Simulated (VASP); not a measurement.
# AlGa3N4 (P1) in VASP: single point with r2SCAN

Aim: the single point of AlGa3N4 with r2SCAN.

Everything below comes from runs of VASP 6.6.1. Logs are shortened: lines on timing, memory, paths and dates and some standing lists are left out, and cuts for length are marked.

## 1. The cell of the first run

The typed cell holds 8 atoms: a = 5.139 Å, b = 3.163 Å, c = 5.477 Å, α = 90.00°, β = 90.04°, γ = 90.00°.

## 2. Single point, r2SCAN (atom 4 (Ga) moved +0.450 Å along Cartesian [1 -1 0])

POSCAR

```
AlGa3N4
1.0
    5.1389202027      0.0000000000      0.0000171871
    0.0000000000      3.1634143065      0.0000000000
   -0.0036943801      0.0000000000      5.4769945785
Al Ga N
1 3 4
Direct
    0.0005828856      0.5000000000      0.6672982355
    0.4991712867      0.5000000000      0.3350606990
    0.4992511921      0.0000000000      0.8314570702
    1.0617802412     -0.1005869041      0.1661911907
    0.1194130437      0.5000000000      0.3406010341
    0.1173310430      0.0000000000      0.8259310374
    0.6202395493      0.0000000000      0.1661937142
    0.6317500118      0.5000000000      0.6672678245
```

INCAR.step1

```
PREC = Accurate
ENCUT = 520
ISMEAR = 0
SIGMA = 0.05
LREAL = False
LASPH = True
NELM = 100
NBANDS = 41
GGA = PE
ALGO = Normal
EDIFF = 1E-4
LWAVE = True
LCHARG = False
```

INCAR.step2

```
PREC = Accurate
ENCUT = 520
EDIFF = 1E-6
ISMEAR = 0
SIGMA = 0.05
LREAL = False
LASPH = True
NELM = 100
ALGO = Normal
ISIF = 2
LWAVE = False
LCHARG = False
METAGGA = R2SCAN
LMIXTAU = True
NBANDS = 41
ISTART = 1
```

KPOINTS

```
regular mesh
0
Gamma
  6 8 4
```

Potentials or basis: VASP PAW PBE potentials, release 64 (Al, Ga_d, N).

Started as:

```
$ cat potpaw_PBE.64/Al/POTCAR potpaw_PBE.64/Ga_d/POTCAR potpaw_PBE.64/N/POTCAR > POTCAR
$ cp INCAR.step1 INCAR
$ mpirun -np 1 vasp_std > vasp.out
$ cp INCAR.step2 INCAR
$ mpirun -np 1 vasp_std > vasp.out
```

OUTCAR:

```text
PREC = Accurate
   ENCUT = 520
   EDIFF = 1E-6
   ISMEAR = 0
   LREAL = False
   LASPH = True
   NELM = 100
   ISIF = 2
   METAGGA = R2SCAN
   ISTART = 1

 ion  position               nearest neighbor table
   1  0.001  0.500  0.667-   5 1.89   8 1.90   6 1.90   6 1.90   4 3.03   4 3.04   3 3.14   3 3.14

   2  0.499  0.500  0.335-   7 1.94   7 1.94   8 1.94   5 1.95   4 2.74
   3  0.499  0.000  0.831-   7 1.94   8 1.94   8 1.94   6 1.96   4 2.92   1 3.14   1 3.14
   4  0.062  0.899  0.166-   5 1.61   6 1.91   5 2.15   7 2.29   2 2.74   3 2.92   1 3.03   1 3.04

   5  0.119  0.500  0.341-   4 1.61   1 1.89   2 1.95   4 2.15
   6  0.117  0.000  0.826-   1 1.90   1 1.90   4 1.91   3 1.96
   7  0.620  0.000  0.166-   2 1.94   2 1.94   3 1.94   4 2.29
   8  0.632  0.500  0.667-   1 1.90   2 1.94   3 1.94   3 1.94

  LATTYP: Found a simple monoclinic cell.
 ALAT       =     5.1389202027
 B/A-ratio  =     0.6155795735
 C/A-ratio  =     1.0657872877
 COS(beta)  =    -0.0006711822

  Lattice vectors:

 A1 = (   5.1389202027,   0.0000000000,   0.0000171871)
 A2 = (   0.0000000000,   3.1634143065,   0.0000000000)
 A3 = (  -0.0036943801,   0.0000000000,   5.4769945785)

Analysis of symmetry for initial positions (statically):
=====================================================================
 Subroutine PRICEL returns:
 Original cell was already a primitive cell.

 Routine SETGRP: Setting up the symmetry group for a
 simple monoclinic supercell.

 Subroutine GETGRP returns: Found  1 space group operations
 (whereof  1 operations were pure point group operations)
 out of a pool of  4 trial point group operations.

The static configuration has the point symmetry C_1 .

Analysis of symmetry for dynamics (positions and initial velocities):
=====================================================================
 Subroutine PRICEL returns:
 Original cell was already a primitive cell.

 Routine SETGRP: Setting up the symmetry group for a
 simple monoclinic supercell.

 Subroutine GETGRP returns: Found  1 space group operations
 (whereof  1 operations were pure point group operations)
 out of a pool of  4 trial point group operations.

The dynamic configuration has the point symmetry C_1 .

 Subroutine INISYM returns: Found  1 space group operations
 (whereof  1 operations are pure point group operations),
 and found     1 'primitive' translations

----------------------------------------------------------------------------------------

                                     Primitive cell

  volume of cell :      89.0369

  direct lattice vectors                    reciprocal lattice vectors
     5.138920203  0.000000000  0.000017187     0.194593408  0.000000000  0.000131258
     0.000000000  3.163414306  0.000000000     0.000000000  0.316114142  0.000000000
    -0.003694380  0.000000000  5.476994579    -0.000000611  0.000000000  0.182581886

  length of vectors
     5.138920203  3.163414306  5.476995824     0.194593453  0.316114142  0.182581886

  position of ions in fractional coordinates (direct lattice)
     0.000582886  0.500000000  0.667298235
     0.499171287  0.500000000  0.335060699
     0.499251192  0.000000000  0.831457070
     0.061780241  0.899413096  0.166191191
     0.119413044  0.500000000  0.340601034
     0.117331043  0.000000000  0.825931037
     0.620239549  0.000000000  0.166193714
     0.631750012  0.500000000  0.667267825

  ion indices of the primitive-cell ions
   primitive index   ion index
                 1           1
                 2           2
                 3           3
                 4           4
                 5           5
                 6           6
                 7           7
                 8           8

----------------------------------------------------------------------------------------

 KPOINTS: regular mesh

Automatic generation of k-mesh.
 Grid dimensions read from file:
 generate k-points for:    6    8    4

 Generating k-lattice:

  Cartesian coordinates                     Fractional coordinates (reciprocal lattice)
     0.032432235  0.000000000  0.000021876     0.166666667  0.000000000 -0.000000000
     0.000000000  0.039514268  0.000000000     0.000000000  0.125000000  0.000000000
    -0.000000153  0.000000000  0.045645471    -0.000000000  0.000000000  0.250000000

  Length of vectors
     0.032432242  0.039514268  0.045645471

  Shift w.r.t. Gamma in fractional coordinates (k-lattice)
     0.000000000  0.000000000  0.000000000

 Subroutine IBZKPT returns following result:
 ===========================================

 Found    100 irreducible k-points:

 Following reciprocal coordinates:
            Coordinates               Weight
  0.000000  0.000000  0.000000      1.000000
  0.166667  0.000000  0.000000      2.000000
  0.333333  0.000000  0.000000      2.000000
  0.500000  0.000000  0.000000      1.000000
  0.000000  0.125000  0.000000      2.000000
  0.166667  0.125000  0.000000      2.000000
[... 16 lines left out ...]
  0.000000  0.500000  0.000000      1.000000
  0.166667  0.500000  0.000000      2.000000
 [... further k-points ...]
   k-points           NKPTS =    100   k-points in BZ     NKDIM =    100   number of bands    NBANDS=     41
   number of dos      NEDOS =    301   number of ions     NIONS =      8
   total plane-waves  NPLWV =  40320
   dimension x,y,z NGX =    40 NGY =   24 NGZ =   42
   dimension x,y,z NGXF=    80 NGYF=   48 NGZF=   84
   ions per type =               1   3   4
   NGX,Y,Z   is equivalent  to a cutoff of  12.94, 12.61, 12.75 a.u.
   NGXF,Y,Z  is equivalent  to a cutoff of  25.88, 25.23, 25.50 a.u.
 SYSTEM =  unknown system
   PREC   = accura    normal or accurate (medium, high low for compatibility)
   ISTART =      1    job   : 0-new  1-cont  2-samecut
   ICHARG =      0    charge: 1-file 2-atom 10-const
   ISPIN  =      1    spin polarized calculation?
   LNONCOLLINEAR =      F non collinear calculations
   LSORBIT =      F    spin-orbit coupling
   LASPH  =      T    aspherical Exc in radial PAW
   ENCUT  =  520.0 eV  38.22 Ry    6.18 a.u.   9.55  5.88 10.18*2*pi/ulx,y,z
   NELM   =    100;   NELMIN=  2; NELMDL=  0     # of ELM steps
   EDIFF  = 0.1E-05   stopping-criterion for ELM
   LREAL  =      F    real-space projection
   EDIFFG = 0.1E-04   stopping-criterion for IOM
   NSW    =      0    number of steps for IOM
   IBRION =     -1    ionic relax: 0-MD 1-quasi-New 2-CG
   NFREE  =      0    steps in history (QN), initial steepest desc. (CG)
   ISIF   =      2    stress and relaxation
   ISYM   =      2    0-nonsym 1-usesym 2-fastsym
   POTIM  = 0.5000    time-step for ionic-motion
   TEBEG  =    0.0;   TEEND  =   0.0 temperature during run
   PSTRESS=    0.0 pullay stress
   NELECT =      62.0000    total number of electrons
   NUPDOWN=      -1.0000    fix difference up-down
   EMIN   =  10.00;   EMAX   =-10.00  energy-range for DOS
   EFERMI =   0.00;   METHOD = LEGACY
   ISMEAR =     0;   SIGMA  =   0.05  broadening in eV -4-tet -1-fermi 0-gaus
   EFERMI_NEDOS =   21; number of points for ismear=-14 and -15
   IALGO  =     38    algorithm
   IMIX   =      4    mixing-type and parameters
     AMIX     =   0.40;   BMIX     =  1.00
     AMIX_MAG =   1.60;   BMIX_MAG =  1.00
  volume/ion in A,a.u.               =      11.13        75.11
  Fermi-wavevector in a.u.,A,eV,Ry     =   1.451049  2.742084 28.647641  2.105542
  Thomas-Fermi vector in A             =   2.568591
   LORBIT       =      0    0 simple, 1 ext, 2 COOP (PROOUT), +10 PAW based schemes
   METAGGA = R2SCAN    functional components
   LHFCALC =     F    Hartree Fock is set to
   AEXX    =    0.0000 exact exchange contribution
   IVDW    =     0    specifies the selected vdW correction
   LEPSILON=     F    determine dielectric tensor
   LRPA    =     F    only Hartree local field effects (RPA)
 non-spin polarized calculation
 Gauss-broadening in eV      SIGMA  =   0.05
  energy-cutoff  :      520.00
  volume of cell :       89.04
 maximum number of plane-waves:      2414
 NGX is ok and might be reduce to    40

 number of electron      61.9999980 magnetization

 Free energy of the ion-electron system (eV)
  ---------------------------------------------------
  ext. energy  EPLUGINS =         0.00000000
  ---------------------------------------------------
  free energy    TOTEN  =       -83.09387943 eV

  energy without entropy =      -83.09387943  energy(sigma->0) =      -83.09387943

 E-fermi :   5.7585     XC(G=0): -12.3579

 val. band max:        5.5516268758   @ k =   0.0000   0.0000   0.0000
 cond. band min:       8.1771242218   @ k =   0.0000   0.0000   0.0000
 fundamental gap:      2.6254973460
 Fermi energy:         5.7585091658

 k-point     1 :       0.0000    0.0000    0.0000
  band No.  band energies     occupation
      1     -12.0267      2.00000
      2     -10.6800      2.00000
      3     -10.0956      2.00000
      4      -9.7758      2.00000
      5      -8.8554      2.00000
      6      -8.7306      2.00000
[... 33 lines left out ...]
     40      16.3079      0.00000
     41      16.5507      0.00000

 k-point     2 :       0.1667    0.0000    0.0000
  band No.  band energies     occupation
      1     -11.9887      2.00000
      2     -10.6454      2.00000
      3     -10.1260      2.00000
      4      -9.7646      2.00000
      5      -8.8590      2.00000
      6      -8.7323      2.00000
[... 33 lines left out ...]
     40      16.2352      0.00000
     41      16.5697      0.00000

 k-point     3 :       0.3333    0.0000    0.0000
  band No.  band energies     occupation
      1     -11.9085      2.00000
      2     -10.5450      2.00000
      3     -10.2261      2.00000
      4      -9.7349      2.00000
      5      -8.8679      2.00000
      6      -8.7355      2.00000
[... 33 lines left out ...]
     40      15.9049      0.00000
     41      16.3345      0.00000

 k-point     4 :       0.5000    0.0000    0.0000
  band No.  band energies     occupation
      1     -11.8661      2.00000
      2     -10.4219      2.00000
      3     -10.3530      2.00000
      4      -9.7165      2.00000
      5      -8.8735      2.00000
      6      -8.7370      2.00000
[... 825 lines left out ...]
     40      15.2564      0.00000
     41      15.6458      0.00000

 k-point    23 :       0.0000    0.5000    0.0000
  band No.  band energies     occupation
      1     -11.4888      2.00000
      2     -10.1630      2.00000
      3      -9.9278      2.00000
      4      -9.6915      2.00000
      5      -8.7933      2.00000
      6      -8.7033      2.00000
[... 33 lines left out ...]
     40      15.0620      0.00000
     41      16.3427      0.00000

 k-point    24 :       0.1667    0.5000    0.0000
  band No.  band energies     occupation
      1     -11.4783      2.00000
      2     -10.1439      2.00000
      3      -9.9275      2.00000
      4      -9.6713      2.00000
      5      -8.7968      2.00000
      6      -8.7055      2.00000
[... 33 lines left out ...]
     40      15.0047      0.00000
     41      15.9908      0.00000

 [... further k-points ...]

------------------------ aborting loop because EDIFF is reached ----------------------------------------

  FORCE on cell =-STRESS in cart. coord.  units (eV):
  Direction    XX          YY          ZZ          XY          YZ          ZX
  --------------------------------------------------------------------------------------
  -------------------------------------------------------------------------------------
  Total        0.5618121      7.1014340      5.1864765     -1.8376448     -6.5241110      1.4063788
  in kB       10.1095413    127.7869124     93.3281666    -33.0675411   -117.3982601     25.3071152
  external PRESSURE =      77.0748734 kB  Pullay stress =       0.0000000 kB

 VOLUME and BASIS-vectors are now :
 -----------------------------------------------------------------------------
  energy-cutoff  :      520.00
  volume of cell :       89.04
      direct lattice vectors                 reciprocal lattice vectors
     5.138920203  0.000000000  0.000017187     0.194593408  0.000000000  0.000131258
     0.000000000  3.163414306  0.000000000     0.000000000  0.316114142  0.000000000
    -0.003694380  0.000000000  5.476994579    -0.000000611  0.000000000  0.182581886

 POSITION                                       TOTAL-FORCE (eV/Angst)
 -----------------------------------------------------------------------------------
      0.00053      1.58171      3.65479        -0.531716     -0.173830      0.018353
      2.56396      1.58171      1.83513         1.649006     -0.299173     -0.005591
      2.56254      0.00000      4.55389         0.948961      0.062844      0.108467
      0.31687      2.84522      0.91023        -4.226197      8.159167     -4.485821
      0.61240      1.58171      1.86547         1.670476     -7.173994      4.720967
      0.59990      0.00000      4.52362         0.218065     -0.240637     -0.311374
      3.18675      0.00000      0.91025         0.199520     -0.319967      0.012729
      3.24405      1.58171      3.65463         0.071885     -0.014411     -0.057731
 -----------------------------------------------------------------------------------
    total drift:                               -0.015507      0.011903      0.011317

  FREE ENERGIE OF THE ION-ELECTRON SYSTEM (eV)
  ---------------------------------------------------
  free  energy   TOTEN  =       -83.0938794300 eV

  energy  without entropy=      -83.0938794300  energy(sigma->0) =      -83.09387943
```

Run time: 17 min. Hardware: 1 thread of Intel Xeon Platinum 8488C (Sapphire Rapids), shared host; peak memory 0.4 GiB.

Results:

```yaml
Free_energy: -83.0939 eV
Pressure: 7.7 GPa
Largest_force: 10.225 eV/Å
Band_gap_on_the_k_mesh: 2.63 eV
```

Forces on the atoms (eV/Å):
```
Al  -0.532 -0.174  0.018
Ga   1.649 -0.299 -0.006
Ga   0.949  0.063  0.108
Ga  -4.226  8.159 -4.486
N    1.670 -7.174  4.721
N    0.218 -0.241 -0.311
N    0.200 -0.320  0.013
N    0.072 -0.014 -0.058
```

Stress tensor (GPa, compression positive):
```
  1.01  -3.31   2.53
 -3.31  12.78 -11.74
  2.53 -11.74   9.33
```

Levels at points of the mesh, in eV from the valence-band top:
```csv
k point,band 27,band 28,band 29,band 30,band 31,band 32,band 33,band 34,band 35,band 36
"(0.00, 0.00, 0.00)",-1.32,-1.08,-0.17,-0.05,0.00,2.63,4.64,5.43,6.09,6.68
"(0.50, 0.00, 0.00)",-1.76,-1.49,-0.99,-0.22,-0.16,4.58,4.83,5.00,5.20,7.75
"(0.00, 0.50, 0.00)",-3.84,-2.60,-2.35,-2.17,-1.45,5.99,6.23,6.88,7.59,8.18
"(0.50, 0.50, 0.00)",-3.14,-2.07,-1.83,-1.72,-0.78,5.77,6.08,6.36,6.74,8.06
"(0.00, 0.00, 0.50)",-2.05,-1.07,-0.86,-0.50,-0.32,4.67,5.10,6.20,6.85,7.96
"(0.50, 0.00, 0.50)",-2.06,-1.74,-1.54,-1.28,-0.76,5.52,5.61,5.86,6.28,7.28
"(0.00, 0.50, 0.50)",-3.03,-2.44,-1.76,-1.32,-1.14,4.85,5.64,6.05,6.17,6.47
"(0.50, 0.50, 0.50)",-2.08,-1.99,-1.81,-1.62,-1.01,4.50,4.71,5.12,5.21,7.40
```

Caveat: the cell differs from its parent crystal (atom 4 (Ga) moved +0.450 Å along Cartesian [1 -1 0]); the stress differs along the axes, from 1 to 13 GPa; the PAW data sets were made with another functional, which shifts forces and pressure a little.
